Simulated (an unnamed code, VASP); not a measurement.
# YFeS2 in VASP and in the unnamed code

```
S Y Fe
1.0
     0.00000    0.00000    5.00607
     6.45143    0.00000    0.00000
     3.22572    5.36317   -2.50304
S Y Fe
4 2 2
Direct
  0.86054 0.10361 0.21063
  0.64992 0.89639 0.78937
  0.13946 0.31424 0.78937
  0.35008 0.68576 0.21063
  0.27967 0.72033 0.55934
  0.72033 0.27967 0.44066
  0.00000 0.00000 0.00000
  0.50000 0.00000 0.00000
```

Alike in both runs: functional PBEsol; k mesh 4 × 4 × 4; occupations fermi-dirac, width 0.012 eV; no spin polarisation.

The unnamed code relaxed the structure, and its values are those at the end. VASP's run is a single point on that final structure, the one shown.

|  | VASP | unnamed code |
| --- | --- | --- |
| version | VASP 6.6.1 | unnamed code |
| potentials or method | VASP PAW PBE potentials, release 64 (S, Y_sv, Fe), cutoff 520 eV | PAW plane waves |
| valence electrons in the cell | 62 | 78 |

|  | VASP | unnamed code | unnamed code less VASP |
| --- | --- | --- | --- |
| gap on the k mesh at the Fermi level (eV) | none | none | - |
| pressure (GPa) | 0.3 | 0.0 | -0.24 |
| rms of the force components (eV/Å) | 0.034 | 0.001 | -0.0327 |

VASP's potentials were made for PBE, not for PBEsol. A gap of «none» marks a metal or a gap that the smearing closes. The functional is the same, so the differences come from potentials, cutoffs and numerics. VASP's potentials hold 62 valence electrons a cell and the unnamed code's 78, so a difference there can come from the potentials and not from the codes. The unnamed code's warnings: structure snapped to symmetry.
